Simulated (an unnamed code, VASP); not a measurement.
**One calculation of Li2O, two programs**

```
Li O
1.0
     0.00000    2.40112    2.43576
     2.43576    0.00000    2.43576
     2.43576    2.40112    0.00000
Li O
2 1
Direct
  0.26531 0.23469 0.26531
  0.76531 0.73469 0.76531
  0.96938 0.03062 0.96938
```

Alike in both runs: task single point; functional PBE; k mesh 8 × 8 × 8; occupations gaussian, width 0.02 eV; no spin polarisation.

|  | VASP | unnamed code |
| --- | --- | --- |
| version | VASP 6.6.1 | unnamed code |
| potentials or method | VASP PAW PBE potentials, release 64 (Li_sv, O), cutoff 520 eV | scalar-relativistic, plane waves, PAW |
| valence electrons in the cell | 12 | 12 |

```tsv
	VASP	unnamed code	unnamed code less VASP
gap on the k mesh at the Fermi level (eV)	4.18	4.16	-0.013
least direct gap on the mesh (eV)	4.18	4.16	-0.013
rms of the force components (eV/Å)	0.245	0.236	-0.0089
```

Atom by atom the forces differ by 0.009 eV/Å (rms over components).

Noted on VASP's run: the cutoff is short for stress, so the pressure is rough.
